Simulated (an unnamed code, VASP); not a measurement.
# Bi in VASP and in the unnamed code

File POSCAR:

```
Bi
1.0
    2.2522814206      1.3003552845      3.9115696734
   -2.2522814206      1.3003552845      3.9115696734
    0.0000000000     -2.6007105690      3.9115696734
Bi
2
Direct
    0.7660000000      0.7660000000      0.7660000000
    0.2340000000      0.2340000000      0.2340000000
```

Contents of INCAR.step1:

```
SYSTEM = Bi
  ALGO = Normal
  EDIFF = 1E-5
  ENCUT = 450
  GGA = PE
  GGA_COMPAT = .False.
  ISIF = 2
  ISMEAR = -1
  KPAR = 8
  LASPH = .True.
  LCHARG = .False.
  LREAL = .False.
  LWAVE = .True.
  NBANDS = 22
  NELM = 120
  PREC = Accurate
  SIGMA = 0.05
```

Contents of INCAR.step2:

```
SYSTEM = Bi
  ALGO = Normal
  EDIFF = 1E-6
  ENCUT = 450
  GGA = PE
  GGA_COMPAT = .False.
  HFSCREEN = 0.2079
  ISIF = 2
  ISMEAR = -1
  ISTART = 1
  KPAR = 8
  LASPH = .True.
  LCHARG = .False.
  LHFCALC = .True.
  LREAL = .False.
  LWAVE = .False.
  NBANDS = 22
  NELM = 120
  PREC = Accurate
  PRECFOCK = Normal
  SIGMA = 0.05
```

File KPOINTS:

```
k-points
0
Gamma
  4 4 4
  0 0 0
```

File input:

```
crystal:
  lattice:
    - [2.2522814206, 1.3003552845, 3.9115696734]
    - [-2.2522814206, 1.3003552845, 3.9115696734]
    - [0.0, -2.600710569, 3.9115696734]
  atoms:
    - { symbol: Bi, position: [0.766, 0.766, 0.766] }
    - { symbol: Bi, position: [0.234, 0.234, 0.234] }
hamiltonian:
  xc: hse06
  pseudopotentials: { kind: paw }
kpoints:
  mp_grid: { grid: [4, 4, 4] }
scf:
  occupations: { method: fermi_dirac, width: 0.05 }
output:
  forces: true
  stress: true
  eigenvalues: true
```

Alike in both runs: task single point; functional HSE06; k mesh 4 × 4 × 4; occupations fermi-dirac, width 0.05 eV; no spin polarisation.

|  | VASP | unnamed code |
| --- | --- | --- |
| version | VASP 6.6.1 | unnamed code |
| potentials or method | VASP PAW PBE potentials, release 64 (Bi_d) | unnamed-code PAW |
| plane-wave cutoff (eV) | 450 | 420 |
| valence electrons in the cell | 30 | 30 |

|  | VASP | unnamed code | unnamed code less VASP |
| --- | --- | --- | --- |
| pressure (GPa) | 1.4 | 1.4 | -0.04 |
| traceless stress, the component that is largest in VASP (GPa) | -0.10 | -0.08 | +0.016 |
| rms of the force components (eV/Å) | 0.103 | 0.111 | +0.0079 |

Atom by atom the forces differ by 0.008 eV/Å (rms over components).

The k mesh is coarse, so the values compare programs but aren't converged. Neither program's run includes spin-orbit coupling.

Time and hardware:

- unnamed code: 12 s of wall time on 1 NVIDIA H100 GPU, with 2 threads of an AMD EPYC 7R13 (Zen 3).

Each run was timed once on a shared host, so it is rough. A run may also have computed things that aren't shown. The unnamed code was a development build. These times show the scale of the cost.
